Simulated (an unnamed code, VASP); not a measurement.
**One calculation of CsBr, two programs**

```
CELL_PARAMETERS angstrom
4.38254 0.00000 0.00000
0.00000 4.38254 0.00000
0.00000 0.00000 4.38254
ATOMIC_POSITIONS crystal
Cs 0.00000 0.00000 0.00000
Br 0.50000 0.50000 0.50000
```

Change from the starting cell: volume scaled by 1.04.

Alike in both runs: task single point; functional PBEsol; k mesh 6 × 6 × 6; occupations fermi-dirac, width 0.05 eV; no spin polarisation.

|  | VASP | unnamed code |
| --- | --- | --- |
| version | VASP 6.6.1 | unnamed code |
| potentials or method | VASP PAW PBE potentials, release 64 (Cs_sv, Br), cutoff 500 eV | all-electron LAPW, scalar-relativistic |

|  | VASP | unnamed code | unnamed code less VASP |
| --- | --- | --- | --- |
| gap on the k mesh at the Fermi level (eV) | 4.08 | 4.09 | +0.011 |
| least direct gap on the mesh (eV) | 4.10 | 4.11 | +0.008 |
| pressure (GPa) | -1.2 | -1.2 | -0.04 |

VASP's potentials were made for PBE, not for PBEsol. The unnamed code ran all-electron here, and VASP with PAW potentials.

Spin-orbit coupling is off throughout.

Cost of the runs:

- unnamed code: 8.4 s of wall time on 1 thread of an Arm Neoverse N1, started by `dft run input.yaml --threads 1 --pin off --max-ram 3072MiB --backend cpu --events-out ev --progress --plain --runs-dir out`.

Each run was timed once on a shared host, so it is rough. A run may also have computed things that aren't shown. The unnamed code was a development build.
